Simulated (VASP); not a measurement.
The system is Li3ZrO.

```
Li Zr O
1.0
     3.01132    0.00000    0.00000
     0.00000    3.01132    0.00000
     0.00000    0.00000    6.57410
Li Zr O
3 1 1
Direct
  0.00000 0.00000 0.33428
  0.00000 0.00000 0.66572
  0.50000 0.50000 0.50000
  0.00000 0.00000 0.00000
  0.50000 0.50000 0.00000
```

The cell was generated, and may not be a known phase.

```yaml
Program: VASP 6.6.1
Task: relaxation of cell and atoms
Functional: PBE
Potentials_or_basis: VASP PAW PBE potentials, release 64 (Li_sv, Zr_sv, O)
Cutoff: 750 eV
k_mesh: 5 × 5 × 3
Occupations: gaussian, width 0.2 eV
Spin: no spin polarisation
```

At the start: pressure 26.9 GPa; volume 11.92 Å³/atom.

**Question.** Where does the relaxation end?

**Answer.** Over 15 steps the energy falls by 601.6 meV/atom and the volume is 18.28 Å³/atom (+53.3 %); space group P4/mmm (No. 123, to 0.1 Å) before and after.

Step by step:
| step | energy change (eV) | largest force (eV/Å) | pressure (GPa) | volume (Å³) |
| --- | --- | --- | --- | --- |
| 1 | 0.0000 | 1.3717 | 26.95 | 59.61 |
| 2 | -1.9685 | 0.2282 | 1.40 | 78.45 |
| 3 | -2.0675 | 0.4200 | -1.91 | 83.82 |
| 4 | -1.9429 | 0.6464 | -6.42 | 95.23 |
| 5 | -2.0699 | 0.5150 | -3.51 | 87.13 |
| 6 | -2.6103 | 0.6859 | -0.67 | 86.85 |
| 7 | -2.7110 | 0.7784 | 2.37 | 86.22 |
| 8 | -2.8002 | 0.6117 | -0.09 | 90.21 |
| 9 | -2.8174 | 0.5593 | -1.39 | 92.53 |
| 10 | -2.8837 | 0.4990 | -0.52 | 91.23 |
| 11 | -2.9701 | 0.1318 | 2.74 | 87.40 |
| 12 | -2.9925 | 0.0088 | 1.69 | 88.55 |
| 13 | -2.9968 | 0.0686 | 1.02 | 89.35 |
| 14 | -3.0042 | 0.0324 | 0.52 | 90.17 |
| 15 | -3.0082 | 0.0161 | -0.20 | 91.38 |

Final structure:
```xyz
5
Lattice="3.0721 0.0000 0.0000 0.0000 3.0721 0.0000 0.0000 0.0000 9.6822" Properties=species:S:1:pos:R:3 pbc="T T T"
Li    0.0000    0.0000    2.9736
Li    0.0000    0.0000    6.7086
Li    1.5360    1.5360    4.8411
Zr    0.0000    0.0000    0.0000
O     1.5360    1.5360    0.0000
```

Caveat: the k points lie up to 0.41 Å⁻¹ apart in the final cell, too coarse for converged energies and pressures of a metal; the volume moved by over 15 % at a fixed basis, so the end points are rough.

Run time: the PBE cell relaxation behind this (5 atoms in its input) took 7.6 min (wall time) on one MPI rank of Intel Xeon 8481C. Launch command: `mpirun -np 1 vasp_std > vasp.out`. The host was shared with other jobs, which can slow a run.
